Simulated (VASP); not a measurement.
# Fe (Fd-3m) in VASP: notebook, part 2 of 3

VASP 6.6.1. Earlier steps stand in the parts before.

## (4) Relaxation of cell and atoms, r2SCAN

This run uses another cell than the first one, of 15.90 Å³/atom.

The input, POSCAR:

```
Fe
1.0
    0.0000000000      2.5145090540      2.5145090540
    2.5145090540      0.0000000000      2.5145090540
    2.5145090540      2.5145090540      0.0000000000
Fe
2
Direct
    0.1250000000      0.1250000000      0.1250000000
    0.8750000000      0.8750000000      0.8750000000
```

The input, INCAR.step1:

```
SYSTEM = Fe
PREC = Accurate
ENCUT = 660
ISMEAR = -1
SIGMA = 0.1
LREAL = .FALSE.
LASPH = .TRUE.
NELM = 120
GGA = PE
ALGO = Normal
EDIFF = 1E-5
LWAVE = .TRUE.
LCHARG = .FALSE.
GGA_COMPAT = .FALSE.
IBRION = 2
ISIF = 3
EDIFFG = -0.005
NELMIN = 4
NSW = 100
```

The input, INCAR.step2:

```
SYSTEM = Fe
PREC = Accurate
ENCUT = 660
EDIFF = 1E-7
ISMEAR = -1
SIGMA = 0.1
LREAL = .FALSE.
LASPH = .TRUE.
NELM = 120
ALGO = Normal
ISIF = 3
LWAVE = .FALSE.
LCHARG = .FALSE.
METAGGA = R2SCAN
LMIXTAU = .TRUE.
IBRION = 2
NSW = 80
EDIFFG = -0.01
ISTART = 1
GGA_COMPAT = .FALSE.
NELMIN = 4
```

The input, KPOINTS:

```
regular mesh
0
G
  11 11 11
  0 0 0
```

Potentials or basis: VASP PAW PBE potentials, release 64 (Fe).

Launch:

```
cat potpaw_PBE.64/Fe/POTCAR > POTCAR
cp INCAR.step1 INCAR
mpirun -np 1 vasp_std > vasp.out
cp INCAR.step2 INCAR
mpirun -np 1 vasp_std > vasp.out
```

OUTCAR:

```text
SYSTEM = Fe
   PREC = Accurate
   ENCUT = 660
   EDIFF = 1E-7
   ISMEAR = -1
   LREAL = .FALSE.
   LASPH = .TRUE.
   NELM = 120
   ISIF = 3
   METAGGA = R2SCAN
   IBRION = 2
   NSW = 80
   EDIFFG = -0.01
   ISTART = 1
   NELMIN = 4

 ion  position               nearest neighbor table
   1  0.125  0.125  0.125-   2 2.18   2 2.18   2 2.18   2 2.18
   2  0.875  0.875  0.875-   1 2.18   1 2.18   1 2.18   1 2.18

  LATTYP: Found a face centered cubic cell.
 ALAT       =     5.0290181080

  Lattice vectors:

 A1 = (   0.0000000000,   2.5145090540,   2.5145090540)
 A2 = (   2.5145090540,   0.0000000000,   2.5145090540)
 A3 = (   2.5145090540,   2.5145090540,   0.0000000000)

Analysis of symmetry for initial positions (statically):
=====================================================================
 Subroutine PRICEL returns:
[... 188 lines left out ...]
      4       0.3951      2.00000
      5       0.3951      2.00000
      6       0.3951      2.00000
      7       2.4221      1.93100
      8       2.4221      1.93099
      9       2.4221      1.93099
     10       3.8347      0.00004
     11       3.8347      0.00004
     12      16.5624      0.00000
[... 452 lines left out ...]
--------------------------------------- Ionic step        4  -------------------------------------------

 number of electron      16.0000006 magnetization

 Free energy of the ion-electron system (eV)
  ---------------------------------------------------
  ext. energy  EPLUGINS =         0.00000000
  ---------------------------------------------------
  free energy    TOTEN  =       -25.08680243 eV

  energy without entropy =      -25.00989115  energy(sigma->0) =      -25.04834679

 E-fermi :   3.9034     XC(G=0): -12.5598

 val. band max:        3.9001018253   @ k =   0.4545   0.3636   0.0909
 cond. band min:       3.9162130097   @ k =   0.2727   0.1818   0.0000
 fundamental gap:      0.0161111844
 Fermi energy:         3.9033530546

 k-point     1 :       0.0000    0.0000    0.0000
  band No.  band energies     occupation
      1      -3.2583      2.00000
      2       0.8560      2.00000
      3       0.8560      2.00000
      4       1.1492      2.00000
      5       1.1492      2.00000
      6       1.1492      2.00000
      7       3.4936      1.96733
      8       3.4936      1.96733
      9       3.4936      1.96733
     10       5.2552      0.00000
     11       5.2552      0.00000
     12      19.1795      0.00000
[... 374 lines left out ...]
  FREE ENERGIE OF THE ION-ELECTRON SYSTEM (eV)
  ---------------------------------------------------
  free  energy   TOTEN  =       -25.0868024292 eV

  energy  without entropy=      -25.0098911519  energy(sigma->0) =      -25.04834679

 reached required accuracy - stopping structural energy minimisation
```

OUTCAR.step1:

```text
SYSTEM = Fe
   PREC = Accurate
   ENCUT = 660
   ISMEAR = -1
   LREAL = .FALSE.
   LASPH = .TRUE.
   NELM = 120
   GGA = PE
   EDIFF = 1E-5
   IBRION = 2
   ISIF = 3
   EDIFFG = -0.005
   NELMIN = 4
[... 796 lines left out ...]
      1      -3.0203      2.00000
      2       0.9027      2.00000
      3       0.9027      2.00000
      4       1.2117      2.00000
      5       1.2117      2.00000
      6       1.2117      2.00000
      7       3.2766      1.96550
      8       3.2766      1.96550
      9       3.2766      1.96550
     10       4.9201      0.00001
     11       4.9201      0.00001
     12      18.0468      0.00000
[... 374 lines left out ...]
  FREE ENERGIE OF THE ION-ELECTRON SYSTEM (eV)
  ---------------------------------------------------
  free  energy   TOTEN  =       -14.0346046844 eV

  energy  without entropy=      -13.9510187743  energy(sigma->0) =      -13.99281173

 reached required accuracy - stopping structural energy minimisation
```

OSZICAR.step1:

```text
N       E                     dE             d eps       ncg     rms          rms(c)
DAV:   1     0.940911376101E+02    0.94091E+02   -0.83227E+03  1344   0.185E+03
DAV:   2    -0.104224633465E+02   -0.10451E+03   -0.95657E+02  1348   0.299E+02
DAV:   3    -0.155690606042E+02   -0.51466E+01   -0.44080E+01  1888   0.780E+01
[... 49 lines left out ...]
       N       E                     dE             d eps       ncg     rms          rms(c)
DAV:   1    -0.140346553784E+02   -0.44088E-04   -0.10112E-03  1368   0.638E-01    0.574E-02
DAV:   2    -0.140346156101E+02    0.39768E-04   -0.43942E-04  1488   0.396E-01    0.205E-02
DAV:   3    -0.140346053853E+02    0.10225E-04   -0.49261E-05  1304   0.138E-01    0.590E-03
DAV:   4    -0.140346046844E+02    0.70096E-06   -0.98971E-07   672   0.144E-02
   7 F= -.14034605E+02 E0= -.13992812E+02  d E =-.219922E-04
```

Run time: 17 min. Hardware: 1 thread of Intel Xeon 8259CL, shared host; peak memory 0.2 GiB.

Results:

```yaml
Free_energy: -25.0868 eV
Relaxed_volume: 13.84 Å³/atom
Relaxed_cell: a = 3.396 Å, b = 3.396 Å, c = 3.396 Å, α = 60.00°, β = 60.00°, γ = 60.00°
Space_group_after_relaxing_to_0.1_Å: Fd-3m (No. 227)
Energy_gained_by_relaxing: 126.4 meV/atom
Ionic_steps: 4
Pressure_after_relaxing: 0.0 GPa
Band_gap_on_the_k_mesh: zero (bands 8 and 9 overlap by 0.69 eV)
```

Step by step:
```csv
step,energy change (eV),largest force (eV/Å),pressure (GPa),volume (Å³)
1,0.0000,0.0000,-17.39,31.80
2,-0.0116,0.0000,27.01,24.50
3,-0.2527,0.0000,-0.45,27.76
4,-0.2528,0.0000,0.02,27.68
```

Final structure:
```
Fe
1.0
     0.00000    2.40106    2.40106
     2.40106    0.00000    2.40106
     2.40106    2.40106    0.00000
Fe
2
Direct
  0.12500 0.12500 0.12500
  0.87500 0.87500 0.87500
```

Caveat: the PAW data sets were made with another functional, which shifts forces and pressure a little; the run has no spin polarisation. Spin polarisation is off, so any magnetic state and its effect on volume and gap are missing.

## (5) Single point, r2SCAN, non-collinear spin, zero start, spin-orbit coupling

This run uses another cell than the first one, of 13.93 Å³/atom.

The input, POSCAR:

```
Fe
1.0
    0.0000000000      2.4059651392      2.4059651392
    2.4059651392      0.0000000000      2.4059651392
    2.4059651392      2.4059651392      0.0000000000
Fe
2
Direct
    0.1250000000      0.1250000000      0.1250000000
    0.8750000000      0.8750000000      0.8750000000
```

The input, INCAR.step1:

```
SYSTEM = Fe
ALGO = Normal ; EDIFF = 1E-5
ENCUT = 660 ; GGA = PE
GGA_COMPAT = .False. ; ISMEAR = -1
LASPH = .True. ; LCHARG = .False.
LMAXMIX = 4 ; LREAL = .False.
LSORBIT = .True. ; LWAVE = .True.
MAGMOM = 0 0 0 0 0 0 ; NBANDS = 28
NELM = 200 ; PREC = Accurate
SIGMA = 0.1
```

The input, INCAR.step2:

```
SYSTEM = Fe
ALGO = Normal ; EDIFF = 1E-6
ENCUT = 660 ; GGA_COMPAT = .False.
ISIF = 2 ; ISMEAR = -1
ISTART = 1 ; LASPH = .True.
LCHARG = .False. ; LMAXMIX = 4
LMIXTAU = .True. ; LORBIT = 11
LORBMOM = .True. ; LREAL = .False.
LSORBIT = .True. ; LWAVE = .False.
MAGMOM = 0 0 0 0 0 0 ; METAGGA = R2SCAN
NBANDS = 28 ; NELM = 200
PREC = Accurate ; SIGMA = 0.1
```

The input, KPOINTS:

```
k-points
0
Gamma
  11 11 11
  0 0 0
```

Potentials or basis: VASP PAW PBE potentials, release 64 (Fe).

Launch:

```
cat potpaw_PBE.64/Fe/POTCAR > POTCAR
cp INCAR.step1 INCAR
mpirun -np 1 vasp_ncl > vasp.out
cp INCAR.step2 INCAR
mpirun -np 1 vasp_ncl > vasp.out
```

OUTCAR:

```text
SYSTEM = Fe
   EDIFF = 1E-6
   ENCUT = 660
   ISIF = 2
   ISMEAR = -1
   ISTART = 1
   LASPH = .True.
   LORBIT = 11
   LREAL = .False.
   LSORBIT = .True.
   METAGGA = R2SCAN
   NELM = 200
   PREC = Accurate

 ion  position               nearest neighbor table
   1  0.125  0.125  0.125-   2 2.08   2 2.08   2 2.08   2 2.08
   2  0.875  0.875  0.875-   1 2.08   1 2.08   1 2.08   1 2.08

  LATTYP: Found a face centered cubic cell.
 ALAT       =     4.8119302784

  Lattice vectors:

 A1 = (   0.0000000000,   2.4059651392,   2.4059651392)
 A2 = (   2.4059651392,   0.0000000000,   2.4059651392)
 A3 = (   2.4059651392,   2.4059651392,   0.0000000000)

Analysis of symmetry for initial positions (statically):
=====================================================================
 Subroutine PRICEL returns:
 Original cell was already a primitive cell.

 Routine SETGRP: Setting up the symmetry group for a
 face centered cubic supercell.

 Subroutine GETGRP returns: Found 48 space group operations
 (whereof 12 operations were pure point group operations)
 out of a pool of 48 trial point group operations.

The static configuration has the point symmetry D_3d.
 The point group associated with its full space group is O_h .

Analysis of symmetry for dynamics (positions and initial velocities):
=====================================================================
 Subroutine PRICEL returns:
 Original cell was already a primitive cell.

 Routine SETGRP: Setting up the symmetry group for a
 face centered cubic supercell.

 Subroutine GETGRP returns: Found 48 space group operations
 (whereof 12 operations were pure point group operations)
 out of a pool of 48 trial point group operations.

The dynamic configuration has the point symmetry D_3d.
 The point group associated with its full space group is O_h .

Analysis of structural, dynamic, and magnetic symmetry:
=====================================================================
 Subroutine PRICEL returns:
 Original cell was already a primitive cell.

 Routine SETGRP: Setting up the symmetry group for a
 face centered cubic supercell.

[... 956 lines left out ...]
 ----------------------------------------
           -0.000  -0.000  -0.000

 orbital moment (z)

 # of ion     p       d       tot
 ----------------------------------------
  1        -0.000   0.000  -0.000
  2        -0.000   0.000   0.000
 ----------------------------------------
           -0.000   0.000   0.000

 Spin-Orbit-Coupling matrix elements

 Ion:    1  E_soc:     -0.0119209
 l=   1
     0.0000000    -0.0002853    -0.0002853
    -0.0002853     0.0000000    -0.0002853
    -0.0002853    -0.0002853     0.0000000
 l=   2
     0.0000000    -0.0003781     0.0000000    -0.0003781    -0.0013234
    -0.0003781     0.0000000    -0.0009925    -0.0003781    -0.0003308
     0.0000000    -0.0009925     0.0000000    -0.0009925     0.0000000
    -0.0003781    -0.0003781    -0.0009925     0.0000000    -0.0003308
    -0.0013234    -0.0003308     0.0000000    -0.0003308     0.0000000
 l=   3
     0.0000000     0.0000000     0.0000000     0.0000000     0.0000000     0.0000000     0.0000000
     0.0000000     0.0000000     0.0000000     0.0000000     0.0000000     0.0000000     0.0000000
     0.0000000     0.0000000     0.0000000     0.0000000     0.0000000     0.0000000     0.0000000
     0.0000000     0.0000000     0.0000000     0.0000000     0.0000000     0.0000000     0.0000000
     0.0000000     0.0000000     0.0000000     0.0000000     0.0000000     0.0000000     0.0000000
     0.0000000     0.0000000     0.0000000     0.0000000     0.0000000     0.0000000     0.0000000
     0.0000000     0.0000000     0.0000000     0.0000000     0.0000000     0.0000000     0.0000000

 Ion:    2  E_soc:     -0.0119209
 l=   1
     0.0000000    -0.0002853    -0.0002853
    -0.0002853     0.0000000    -0.0002853
    -0.0002853    -0.0002853     0.0000000
 l=   2
     0.0000000    -0.0003781     0.0000000    -0.0003781    -0.0013234
    -0.0003781     0.0000000    -0.0009925    -0.0003781    -0.0003308
     0.0000000    -0.0009925     0.0000000    -0.0009925     0.0000000
    -0.0003781    -0.0003781    -0.0009925     0.0000000    -0.0003308
    -0.0013234    -0.0003308     0.0000000    -0.0003308     0.0000000
 l=   3
     0.0000000     0.0000000     0.0000000     0.0000000     0.0000000     0.0000000     0.0000000
     0.0000000     0.0000000     0.0000000     0.0000000     0.0000000     0.0000000     0.0000000
     0.0000000     0.0000000     0.0000000     0.0000000     0.0000000     0.0000000     0.0000000
     0.0000000     0.0000000     0.0000000     0.0000000     0.0000000     0.0000000     0.0000000
     0.0000000     0.0000000     0.0000000     0.0000000     0.0000000     0.0000000     0.0000000
     0.0000000     0.0000000     0.0000000     0.0000000     0.0000000     0.0000000     0.0000000
     0.0000000     0.0000000     0.0000000     0.0000000     0.0000000     0.0000000     0.0000000

 total charge

# of ion       s       p       d       tot
------------------------------------------
    1        0.608   0.476   6.499   7.583
    2        0.608   0.476   6.499   7.583
--------------------------------------------------
tot          1.217   0.951  12.998  15.166

 magnetization (x)

# of ion       s       p       d       tot
------------------------------------------
    1       -0.000   0.000   0.000  -0.000
    2       -0.000   0.000   0.000  -0.000
--------------------------------------------------
tot         -0.000   0.000   0.000  -0.000

 magnetization (y)

# of ion       s       p       d       tot
------------------------------------------
    1        0.000   0.000   0.000   0.000
    2        0.000   0.000   0.000   0.000
--------------------------------------------------
tot          0.000   0.000   0.000   0.000

 magnetization (z)

# of ion       s       p       d       tot
------------------------------------------
    1       -0.000   0.000   0.000   0.000
    2       -0.000   0.000   0.000   0.000
--------------------------------------------------
tot         -0.000   0.000   0.000   0.000
```

Wall time 21 min (1 thread of Intel Xeon 8259CL, shared host); peak memory 0.37 GiB.

What came out:

```
Free energy                                           : -25.0976 eV
Pressure                                              : -1.0 GPa
Net moment                                            : 0.00 μB per cell
Valence electrons inside the program's atomic spheres : Fe 7.58
```

Moments on the atoms (μB; x, y, z):
```
Fe  0.00 0.00 0.00
Fe  0.00 0.00 0.00
```

Caveat: the PAW data sets were made with another functional, which shifts forces and pressure a little.

[end of part 2 of 3]

The gap in the log of VASP goes by the Fermi energy; the results here count the filled bands.